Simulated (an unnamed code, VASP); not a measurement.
# Ru2C in VASP and in the unnamed code

```
Ru C
1.0
     0.00000    2.72013    2.72013
     2.72013    0.00000    2.72013
     2.72013    2.72013    0.00000
Ru C
2 1
Cartesian
  0.0000 0.0000 0.0000
  4.0802 4.0802 4.0802
  1.3601 1.3601 1.3601
```

Alike in both runs: functional PBE; k mesh 6 × 6 × 6; occupations gaussian, width 0.2 eV; no spin polarisation.

The unnamed code relaxed the structure, and its values are those at the end. VASP's run is a single point on that final structure, the one shown.

```csv
,VASP,unnamed code
version,VASP 6.6.1,unnamed code
potentials or method,"VASP PAW PBE potentials, release 64 (Ru_pv, C)","scalar-relativistic, plane waves, PAW"
plane-wave cutoff (eV),600,420
valence electrons in the cell,32,36
```

The unnamed code gave:

| Quantity | Value |
| --- | --- |
| gap on the k mesh at the Fermi level (eV) | none |
| pressure (GPa) | -0.1 |

Q: What did VASP give for the same quantities?

A: gap on the k mesh at the Fermi level (eV): none; pressure (GPa): 0.2.

A gap of «none» marks a metal or a gap that the smearing closes. VASP's potentials hold 32 valence electrons a cell and the unnamed code's 36, so a difference there can come from the potentials and not from the codes.

How long it took:

|  | VASP | unnamed code |
| --- | --- | --- |
| wall time | not given | 16 s |
| run on | 1 core | 1 thread |
| processor | Intel Xeon 8259CL | Intel Xeon Platinum 8259CL (Skylake/Cascade Lake) |
| launch command | `mpirun -np 1 vasp_std > vasp.out` | `dft run input.yaml --threads 1 --pin off --max-ram 2560MiB --backend cpu --events-out ev --progress --plain --runs-dir out` |

Each time is that of a single run on a shared host, so it is rough. The unnamed code's time covers its whole relaxation, of 5 steps. The unnamed code was a development build. These times show the scale of the cost.
